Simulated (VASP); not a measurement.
# Au (Fm-3m) in VASP: single point with PBE

Aim: the single point of Au with PBE.

All numbers are computed with VASP 6.6.1; they aren't measurements. Logs are shortened: lines on timing, memory, paths and dates and some standing lists are left out, and cuts for length are marked.

## Step 1: The cell of the first run

It takes space group Fm-3m (No. 225, cubic). Conventional cell: a = 4.158 Å, b = 4.158 Å, c = 4.158 Å, α = 90.00°, β = 90.00°, γ = 90.00°. Au (site symmetry m-3m) has 12 Au at 2.94 Å within 3.9 Å.

## Step 2: Single point, PBE

File INCAR:

```
SYSTEM = Au
ALGO = Normal ; EDIFF = 1E-6
ENCUT = 500 ; GGA = PE
GGA_COMPAT = .FALSE. ; ISIF = 2
ISMEAR = 0 ; LASPH = .TRUE.
LCHARG = .FALSE. ; LREAL = .FALSE.
LWAVE = .FALSE. ; NBANDS = 12
NELM = 120 ; PREC = Accurate
SIGMA = 0.1
```

File KPOINTS:

```
k-points
0
G
  18 18 18
  0 0 0
```

File POSCAR:

```
Au
1.0
    0.0000000000      2.0790675883      2.0790675883
    2.0790675883      0.0000000000      2.0790675883
    2.0790675883      2.0790675883      0.0000000000
Au
1
Direct
    0.0000000000      0.0000000000      0.0000000000
```

Potentials or basis: VASP PAW PBE potentials, release 64 (Au).

On the command line:

```sh
$ cat potpaw_PBE.64/Au/POTCAR > POTCAR
$ mpirun -np 1 vasp_std > vasp.out
```

OUTCAR:

```text
SYSTEM = Au
   EDIFF = 1E-6
   ENCUT = 500
   GGA = PE
   ISIF = 2
   ISMEAR = 0
   LASPH = .TRUE.
   LREAL = .FALSE.
   NELM = 120
   PREC = Accurate

 ion  position               nearest neighbor table
   1  0.000  0.000  0.000-

  LATTYP: Found a face centered cubic cell.
 ALAT       =     4.1581351766

  Lattice vectors:

 A1 = (   0.0000000000,   2.0790675883,   2.0790675883)
 A2 = (   2.0790675883,   0.0000000000,   2.0790675883)
 A3 = (   2.0790675883,   2.0790675883,   0.0000000000)

Analysis of symmetry for initial positions (statically):
=====================================================================
 Subroutine PRICEL returns:
 Original cell was already a primitive cell.

 Routine SETGRP: Setting up the symmetry group for a
 face centered cubic supercell.

 Subroutine GETGRP returns: Found 48 space group operations
 (whereof 48 operations were pure point group operations)
 out of a pool of 48 trial point group operations.

The static configuration has the point symmetry O_h .

Analysis of symmetry for dynamics (positions and initial velocities):
=====================================================================
 Subroutine PRICEL returns:
 Original cell was already a primitive cell.

 Routine SETGRP: Setting up the symmetry group for a
 face centered cubic supercell.

 Subroutine GETGRP returns: Found 48 space group operations
 (whereof 48 operations were pure point group operations)
 out of a pool of 48 trial point group operations.

The dynamic configuration has the point symmetry O_h .

 Subroutine INISYM returns: Found 48 space group operations
 (whereof 48 operations are pure point group operations),
 and found     1 'primitive' translations

----------------------------------------------------------------------------------------

                                     Primitive cell

  volume of cell :      17.9736

  direct lattice vectors                    reciprocal lattice vectors
     0.000000000  2.079067588  2.079067588    -0.240492422  0.240492422  0.240492422
     2.079067588  0.000000000  2.079067588     0.240492422 -0.240492422  0.240492422
     2.079067588  2.079067588  0.000000000     0.240492422  0.240492422 -0.240492422

  length of vectors
     2.940245580  2.940245580  2.940245580     0.416545094  0.416545094  0.416545094

  position of ions in fractional coordinates (direct lattice)
[... 83 lines left out ...]
   ISIF   =      2    stress and relaxation
   ISYM   =      2    0-nonsym 1-usesym 2-fastsym
   POTIM  = 0.5000    time-step for ionic-motion
   TEBEG  =    0.0;   TEEND  =   0.0 temperature during run
   PSTRESS=    0.0 pullay stress
   NELECT =      11.0000    total number of electrons
   NUPDOWN=      -1.0000    fix difference up-down
   EMIN   =  10.00;   EMAX   =-10.00  energy-range for DOS
   EFERMI =   0.00;   METHOD = LEGACY
   ISMEAR =     0;   SIGMA  =   0.10  broadening in eV -4-tet -1-fermi 0-gaus
   EFERMI_NEDOS =   21; number of points for ismear=-14 and -15
   IALGO  =     38    algorithm
   IMIX   =      4    mixing-type and parameters
     AMIX     =   0.40;   BMIX     =  1.00
     AMIX_MAG =   1.60;   BMIX_MAG =  1.00
  volume/ion in A,a.u.               =      17.97       121.29
  Fermi-wavevector in a.u.,A,eV,Ry     =   1.389933  2.626592 26.285273  1.931913
  Thomas-Fermi vector in A             =   2.513916
   LORBIT       =      0    0 simple, 1 ext, 2 COOP (PROOUT), +10 PAW based schemes
   GGA     = PE    functional components
   LHFCALC =     F    Hartree Fock is set to
   AEXX    =    0.0000 exact exchange contribution
   IVDW    =     0    specifies the selected vdW correction
   LEPSILON=     F    determine dielectric tensor
   LRPA    =     F    only Hartree local field effects (RPA)
 non-spin polarized calculation
 Gauss-broadening in eV      SIGMA  =   0.10
  energy-cutoff  :      500.00
  volume of cell :       17.97
 maximum number of plane-waves:       471
 NGX is ok and might be reduce to    24

 number of electron      11.0000001 magnetization

 Free energy of the ion-electron system (eV)
  ---------------------------------------------------
  ext. energy  EPLUGINS =         0.00000000
  ---------------------------------------------------
  free energy    TOTEN  =        -3.22239214 eV

  energy without entropy =       -3.22112581  energy(sigma->0) =       -3.22175898

 E-fermi :   8.5635     XC(G=0): -12.3997

 val. band max:        8.5481966290   @ k =   0.5000   0.2778   0.1111
 cond. band min:       8.5925292856   @ k =   0.5000   0.1667   0.0556
 fundamental gap:      0.0443326566
 Fermi energy:         8.5635283004

 k-point     1 :       0.0000    0.0000    0.0000
  band No.  band energies     occupation
      1      -0.6939      2.00000
      2       4.1955      2.00000
      3       4.1955      2.00000
      4       4.1955      2.00000
      5       5.5736      2.00000
      6       5.5736      2.00000
      7      23.1931      0.00000
      8      26.8859      0.00000
      9      26.8859      0.00000
     10      26.8859      0.00000
     11      31.6244      0.00000
     12      35.7037      0.00000
[... 331 lines left out ...]
 k-point    24 :      -0.2222    0.0556    0.0000
  band No.  band energies     occupation
      1       1.0268      2.00000
      2       3.9663      2.00000
      3       4.4782      2.00000
      4       4.5104      2.00000
      5       5.4944      2.00000
      6       5.9324      2.00000
      7      19.8447      0.00000
      8      24.1028      0.00000
      9      26.6291      0.00000
     10      29.0666      0.00000
     11      29.3838      0.00000
     12      30.9383      0.00000

 [... further k-points ...]

------------------------ aborting loop because EDIFF is reached ----------------------------------------

  FORCE on cell =-STRESS in cart. coord.  units (eV):
  Direction    XX          YY          ZZ          XY          YZ          ZX
  --------------------------------------------------------------------------------------
  -------------------------------------------------------------------------------------
  Total       -0.0284177     -0.0284177     -0.0284177     -0.0000000      0.0000000     -0.0000000
  in kB       -2.5331676     -2.5331676     -2.5331676     -0.0000000      0.0000000     -0.0000000
  external PRESSURE =      -2.5331676 kB  Pullay stress =       0.0000000 kB

 VOLUME and BASIS-vectors are now :
 -----------------------------------------------------------------------------
  energy-cutoff  :      500.00
  volume of cell :       17.97
      direct lattice vectors                 reciprocal lattice vectors
     0.000000000  2.079067588  2.079067588    -0.240492422  0.240492422  0.240492422
     2.079067588  0.000000000  2.079067588     0.240492422 -0.240492422  0.240492422
     2.079067588  2.079067588  0.000000000     0.240492422  0.240492422 -0.240492422

 POSITION                                       TOTAL-FORCE (eV/Angst)
 -----------------------------------------------------------------------------------
      0.00000      0.00000      0.00000         0.000000      0.000000      0.000000
 -----------------------------------------------------------------------------------
    total drift:                               -0.000000      0.000000     -0.000000

  FREE ENERGIE OF THE ION-ELECTRON SYSTEM (eV)
  ---------------------------------------------------
  free  energy   TOTEN  =        -3.2223921435 eV

  energy  without entropy=       -3.2211258096  energy(sigma->0) =       -3.22175898
```

OSZICAR:

```text
N       E                     dE             d eps       ncg     rms          rms(c)
DAV:   1     0.468532993202E+02    0.46853E+02   -0.54176E+03  4992   0.782E+02
DAV:   2    -0.285005278696E+01   -0.49703E+02   -0.46818E+02  5476   0.179E+02
DAV:   3    -0.348173682155E+01   -0.63168E+00   -0.63045E+00  5672   0.196E+01
DAV:   4    -0.348396467590E+01   -0.22279E-02   -0.22278E-02  5580   0.134E+00
DAV:   5    -0.348398214808E+01   -0.17472E-04   -0.17473E-04  5748   0.114E-01    0.796E+00
DAV:   6    -0.323972601256E+01    0.24426E+00   -0.69201E-01  5072   0.664E+00    0.519E+00
DAV:   7    -0.322422141001E+01    0.15505E-01   -0.53817E-02  5600   0.188E+00    0.262E+00
DAV:   8    -0.322239809450E+01    0.18233E-02   -0.10914E-03  5168   0.273E-01    0.234E-01
DAV:   9    -0.322238621735E+01    0.11877E-04   -0.76493E-06  5696   0.230E-02    0.219E-02
DAV:  10    -0.322239222011E+01   -0.60028E-05   -0.32859E-06  5524   0.177E-02    0.238E-03
DAV:  11    -0.322239214354E+01    0.76575E-07   -0.71536E-08  2944   0.207E-03
   1 F= -.32223921E+01 E0= -.32217590E+01  d E =-.126633E-02
```

Run time: 26 s. Hardware: 1 thread of Intel Xeon 8481C, shared host; peak memory 0.17 GiB.

What came out:

```yaml
Free_energy: -3.2224 eV
Pressure: -0.3 GPa
Band_gap_on_the_k_mesh: zero (an odd number of electrons rules out a gap without spin polarisation)
```

Caveat: spin-orbit coupling is left out, which moves the levels of the heavy elements.

The gap in the log of VASP goes by the Fermi energy; the results here count the filled bands.